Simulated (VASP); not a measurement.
# TaN (P4/mmm) in VASP: single point with PBE

Aim: the single point of TaN with PBE.

Program: VASP 6.6.1. These are calculated values, not measurements. Logs are shortened: lines on timing, memory, paths and dates and some standing lists are left out, and cuts for length are marked.

## 1. The cell of the first run

Symmetry: P4/mmm, No. 123, tetragonal system. The conventional cell has a = 2.962 Å, b = 2.962 Å, c = 3.092 Å, α = 90.00°, β = 90.00°, γ = 90.00°. Ta (site symmetry 4/mmm) has 4 N at 2.09 Å within 2.8 Å. N (site symmetry 4/mmm) has 4 Ta at 2.09 Å within 2.8 Å.

The cell was generated, and may not be a known phase.

## 2. Single point, PBE

INCAR

```
SYSTEM = TaN
  PREC = Accurate
  ENCUT = 700
  EDIFF = 1E-6
  ISMEAR = 0
  SIGMA = 0.1
  LREAL = .FALSE.
  LASPH = .TRUE.
  NELM = 120
  ALGO = Normal
  ISIF = 2
  LWAVE = .FALSE.
  LCHARG = .FALSE.
  GGA = PE
  NBANDS = 16
  GGA_COMPAT = .FALSE.
```

KPOINTS

```
Automatic mesh
0
G
  18 18 18
  0 0 0
```

POSCAR

```
TaN
1.0
    2.9624363924      0.0000000000      0.0000000000
    0.0000000000      2.9624363924      0.0000000000
    0.0000000000      0.0000000000      3.0918672240
Ta N
1 1
Direct
    0.0000000000      0.0000000000      0.5000000000
    0.5000000000      0.5000000000      0.5000000000
```

Potentials or basis: VASP PAW PBE potentials, release 64 (Ta_sv_GW, N).

On the command line:

```bash
> cat potpaw_PBE.64/Ta_sv_GW/POTCAR potpaw_PBE.64/N/POTCAR > POTCAR
> mpirun -np 1 vasp_std > vasp.out
```

OUTCAR:

```text
SYSTEM = TaN
   PREC = Accurate
   ENCUT = 700
   EDIFF = 1E-6
   ISMEAR = 0
   LREAL = .FALSE.
   LASPH = .TRUE.
   NELM = 120
   ISIF = 2
   GGA = PE

 ion  position               nearest neighbor table
   1  0.000  0.000  0.500-   2 2.09   2 2.09   2 2.09   2 2.09
   2  0.500  0.500  0.500-   1 2.09   1 2.09   1 2.09   1 2.09

  LATTYP: Found a simple tetragonal cell.
 ALAT       =     2.9624363924
 C/A-ratio  =     1.0436906703

  Lattice vectors:

 A1 = (   2.9624363924,   0.0000000000,   0.0000000000)
 A2 = (   0.0000000000,   2.9624363924,   0.0000000000)
 A3 = (   0.0000000000,   0.0000000000,   3.0918672240)

Analysis of symmetry for initial positions (statically):
=====================================================================
 Subroutine PRICEL returns:
 Original cell was already a primitive cell.

 Routine SETGRP: Setting up the symmetry group for a
 simple tetragonal supercell.

 Subroutine GETGRP returns: Found 16 space group operations
 (whereof 16 operations were pure point group operations)
 out of a pool of 16 trial point group operations.

The static configuration has the point symmetry D_4h.

Analysis of symmetry for dynamics (positions and initial velocities):
=====================================================================
 Subroutine PRICEL returns:
 Original cell was already a primitive cell.

 Routine SETGRP: Setting up the symmetry group for a
 simple tetragonal supercell.

 Subroutine GETGRP returns: Found 16 space group operations
 (whereof 16 operations were pure point group operations)
 out of a pool of 16 trial point group operations.

The dynamic configuration has the point symmetry D_4h.

 Subroutine INISYM returns: Found 16 space group operations
 (whereof 16 operations are pure point group operations),
 and found     1 'primitive' translations

----------------------------------------------------------------------------------------

                                     Primitive cell

  volume of cell :      27.1343

  direct lattice vectors                    reciprocal lattice vectors
     2.962436392  0.000000000  0.000000000     0.337559990  0.000000000  0.000000000
     0.000000000  2.962436392  0.000000000     0.000000000  0.337559990  0.000000000
     0.000000000  0.000000000  3.091867224     0.000000000  0.000000000  0.323429154

  length of vectors
     2.962436392  2.962436392  3.091867224     0.337559990  0.337559990  0.323429154

  position of ions in fractional coordinates (direct lattice)
     0.000000000  0.000000000  0.500000000
     0.500000000  0.500000000  0.500000000

  ion indices of the primitive-cell ions
   primitive index   ion index
                 1           1
                 2           2

----------------------------------------------------------------------------------------

 KPOINTS: Automatic mesh

Automatic generation of k-mesh.
 Grid dimensions read from file:
 generate k-points for:   18   18   18

 Generating k-lattice:

  Cartesian coordinates                     Fractional coordinates (reciprocal lattice)
     0.018753333  0.000000000  0.000000000     0.055555556  0.000000000  0.000000000
     0.000000000  0.018753333  0.000000000     0.000000000  0.055555556  0.000000000
     0.000000000  0.000000000  0.017968286     0.000000000  0.000000000  0.055555556

  Length of vectors
     0.018753333  0.018753333  0.017968286

  Shift w.r.t. Gamma in fractional coordinates (k-lattice)
     0.000000000  0.000000000  0.000000000

 Subroutine IBZKPT returns following result:
 ===========================================

 Found    550 irreducible k-points:

 Following reciprocal coordinates:
            Coordinates               Weight
  0.000000  0.000000  0.000000      1.000000
  0.055556  0.000000  0.000000      4.000000
  0.111111  0.000000  0.000000      4.000000
  0.166667  0.000000  0.000000      4.000000
  0.222222  0.000000  0.000000      4.000000
  0.277778  0.000000  0.000000      4.000000
[... 16 lines left out ...]
  0.277778  0.111111  0.000000      8.000000
  0.333333  0.111111  0.000000      8.000000
 [... further k-points ...]
   k-points           NKPTS =    550   k-points in BZ     NKDIM =    550   number of bands    NBANDS=     16
   number of dos      NEDOS =    301   number of ions     NIONS =      2
   total plane-waves  NPLWV =  21952
   dimension x,y,z NGX =    28 NGY =   28 NGZ =   28
   dimension x,y,z NGXF=    56 NGYF=   56 NGZF=   56
   ions per type =               1   1
   NGX,Y,Z   is equivalent  to a cutoff of  15.71, 15.71, 15.06 a.u.
   NGXF,Y,Z  is equivalent  to a cutoff of  31.43, 31.43, 30.11 a.u.
 SYSTEM =  TaN
   PREC   = accura    normal or accurate (medium, high low for compatibility)
   ISTART =      0    job   : 0-new  1-cont  2-samecut
   ICHARG =      2    charge: 1-file 2-atom 10-const
   ISPIN  =      1    spin polarized calculation?
   LNONCOLLINEAR =      F non collinear calculations
   LSORBIT =      F    spin-orbit coupling
   LASPH  =      T    aspherical Exc in radial PAW
   ENCUT  =  700.0 eV  51.45 Ry    7.17 a.u.   6.39  6.39  6.67*2*pi/ulx,y,z
   NELM   =    120;   NELMIN=  2; NELMDL= -5     # of ELM steps
   EDIFF  = 0.1E-05   stopping-criterion for ELM
   LREAL  =      F    real-space projection
   EDIFFG = 0.1E-04   stopping-criterion for IOM
   NSW    =      0    number of steps for IOM
   IBRION =     -1    ionic relax: 0-MD 1-quasi-New 2-CG
   NFREE  =      0    steps in history (QN), initial steepest desc. (CG)
   ISIF   =      2    stress and relaxation
   ISYM   =      2    0-nonsym 1-usesym 2-fastsym
   POTIM  = 0.5000    time-step for ionic-motion
   TEBEG  =    0.0;   TEEND  =   0.0 temperature during run
   PSTRESS=    0.0 pullay stress
   NELECT =      18.0000    total number of electrons
   NUPDOWN=      -1.0000    fix difference up-down
   EMIN   =  10.00;   EMAX   =-10.00  energy-range for DOS
   EFERMI =   0.00;   METHOD = LEGACY
   ISMEAR =     0;   SIGMA  =   0.10  broadening in eV -4-tet -1-fermi 0-gaus
   EFERMI_NEDOS =   21; number of points for ismear=-14 and -15
   IALGO  =     38    algorithm
   IMIX   =      4    mixing-type and parameters
     AMIX     =   0.40;   BMIX     =  1.00
     AMIX_MAG =   1.60;   BMIX_MAG =  1.00
  volume/ion in A,a.u.               =      13.57        91.56
  Fermi-wavevector in a.u.,A,eV,Ry     =   1.427774  2.698101 27.735988  2.038538
  Thomas-Fermi vector in A             =   2.547907
   LORBIT       =      0    0 simple, 1 ext, 2 COOP (PROOUT), +10 PAW based schemes
   GGA     = PE    functional components
   LHFCALC =     F    Hartree Fock is set to
   AEXX    =    0.0000 exact exchange contribution
   IVDW    =     0    specifies the selected vdW correction
   LEPSILON=     F    determine dielectric tensor
   LRPA    =     F    only Hartree local field effects (RPA)
 non-spin polarized calculation
 Gauss-broadening in eV      SIGMA  =   0.10
  energy-cutoff  :      700.00
  volume of cell :       27.13
 maximum number of plane-waves:      1161
 NGX is ok and might be reduce to    28

 number of electron      18.0000001 magnetization

 Free energy of the ion-electron system (eV)
  ---------------------------------------------------
  ext. energy  EPLUGINS =         0.00000000
  ---------------------------------------------------
  free energy    TOTEN  =       -24.00243370 eV

  energy without entropy =      -23.99862339  energy(sigma->0) =      -24.00052855

 E-fermi :   9.0080     XC(G=0): -12.1675

 val. band max:        8.9914683331   @ k =   0.2222   0.2222   0.3333
 cond. band min:       9.0097490617   @ k =   0.2222   0.0556   0.3333
 fundamental gap:      0.0182807287
 Fermi energy:         9.0080276004

 k-point     1 :       0.0000    0.0000    0.0000
  band No.  band energies     occupation
      1     -59.6226      2.00000
      2     -25.8873      2.00000
      3     -25.8873      2.00000
      4     -25.7999      2.00000
      5      -7.6659      2.00000
      6       5.0740      2.00000
[... 8 lines left out ...]
     15      22.6690      0.00000
     16      23.9363      0.00000

 k-point     2 :       0.0556    0.0000    0.0000
  band No.  band energies     occupation
      1     -59.6215      2.00000
      2     -25.9106      2.00000
      3     -25.8845      2.00000
      4     -25.7982      2.00000
      5      -7.6045      2.00000
      6       5.0907      2.00000
[... 8 lines left out ...]
     15      22.1069      0.00000
     16      23.9683      0.00000

 k-point     3 :       0.1111    0.0000    0.0000
  band No.  band energies     occupation
      1     -59.6184      2.00000
      2     -25.9771      2.00000
      3     -25.8762      2.00000
      4     -25.7931      2.00000
      5      -7.4249      2.00000
      6       4.7986      2.00000
[... 8 lines left out ...]
     15      21.1076      0.00000
     16      24.0616      0.00000

 k-point     4 :       0.1667    0.0000    0.0000
  band No.  band energies     occupation
      1     -59.6137      2.00000
      2     -26.0775      2.00000
      3     -25.8634      2.00000
      4     -25.7854      2.00000
      5      -7.1408      2.00000
      6       4.0991      2.00000
[... 8 lines left out ...]
     15      20.1601      0.00000
     16      24.2086      0.00000
[... 324 lines left out ...]
 k-point    22 :       0.2222    0.1111    0.0000
  band No.  band energies     occupation
      1     -59.6038      2.00000
      2     -26.1846      2.00000
      3     -25.9333      2.00000
      4     -25.7693      2.00000
      5      -6.6491      2.00000
      6       2.9842      2.00000
[... 8 lines left out ...]
     15      19.8926      0.00000
     16      21.9957      0.00000

 k-point    23 :       0.2778    0.1111    0.0000
  band No.  band energies     occupation
      1     -59.5976      2.00000
      2     -26.3088      2.00000
      3     -25.9153      2.00000
      4     -25.7593      2.00000
      5      -6.3003      2.00000
      6       2.3324      2.00000
[... 8 lines left out ...]
     15      19.8235      0.00000
     16      22.2359      0.00000

 k-point    24 :       0.3333    0.1111    0.0000
  band No.  band energies     occupation
      1     -59.5918      2.00000
      2     -26.4233      2.00000
      3     -25.8983      2.00000
      4     -25.7498      2.00000
      5      -5.9540      2.00000
      6       1.7884      2.00000
[... 8 lines left out ...]
     15      20.0432      0.00000
     16      22.4238      0.00000

 [... further k-points ...]

------------------------ aborting loop because EDIFF is reached ----------------------------------------

  FORCE on cell =-STRESS in cart. coord.  units (eV):
  Direction    XX          YY          ZZ          XY          YZ          ZX
  --------------------------------------------------------------------------------------
  -------------------------------------------------------------------------------------
  Total        0.0006493      0.0006493     -0.0543369      0.0000000      0.0000000      0.0000000
  in kB        0.0383367      0.0383367     -3.2083857      0.0000000      0.0000000      0.0000000
  external PRESSURE =      -1.0439041 kB  Pullay stress =       0.0000000 kB

 VOLUME and BASIS-vectors are now :
 -----------------------------------------------------------------------------
  energy-cutoff  :      700.00
  volume of cell :       27.13
      direct lattice vectors                 reciprocal lattice vectors
     2.962436392  0.000000000  0.000000000     0.337559990  0.000000000  0.000000000
     0.000000000  2.962436392  0.000000000     0.000000000  0.337559990  0.000000000
     0.000000000  0.000000000  3.091867224     0.000000000  0.000000000  0.323429154

 POSITION                                       TOTAL-FORCE (eV/Angst)
 -----------------------------------------------------------------------------------
      0.00000      0.00000      1.54593         0.000000      0.000000      0.000000
      1.48122      1.48122      1.54593         0.000000      0.000000      0.000000
 -----------------------------------------------------------------------------------
    total drift:                               -0.000000      0.000000      0.000000

  FREE ENERGIE OF THE ION-ELECTRON SYSTEM (eV)
  ---------------------------------------------------
  free  energy   TOTEN  =       -24.0024336989 eV

  energy  without entropy=      -23.9986233926  energy(sigma->0) =      -24.00052855
```

Wall time 5 min (1 thread of Intel Xeon Platinum 8259CL at 2.50GHz (Skylake/Cascade Lake), shared host); peak memory 0.5 GiB.

What came out:

- Free energy: -24.0024 eV
- Pressure: -0.1 GPa
- Band gap on the k mesh: zero (bands 9 and 10 overlap by 4.38 eV)

Levels at points of the mesh, in eV from the Fermi level:
```
           k point  band 7  band 8  band 9  band 10  band 11  band 12
(0.00, 0.00, 0.00)   -3.35   -2.39   -2.39    -2.04     2.64     3.33
(0.50, 0.00, 0.00)   -6.23   -3.52   -2.59     3.75     3.87     4.64
(0.50, 0.50, 0.00)   -4.02   -1.59   -1.39     0.95     0.95     5.55
(0.00, 0.00, 0.50)   -2.84   -2.16   -2.16     1.24     1.24     2.82
(0.50, 0.00, 0.50)   -6.48   -6.02    1.94     2.49     3.14     3.85
(0.50, 0.50, 0.50)   -3.42   -3.40   -2.40    -2.40     4.97     5.67
```

Caveat: spin-orbit coupling is left out, which moves the levels of the heavy elements.
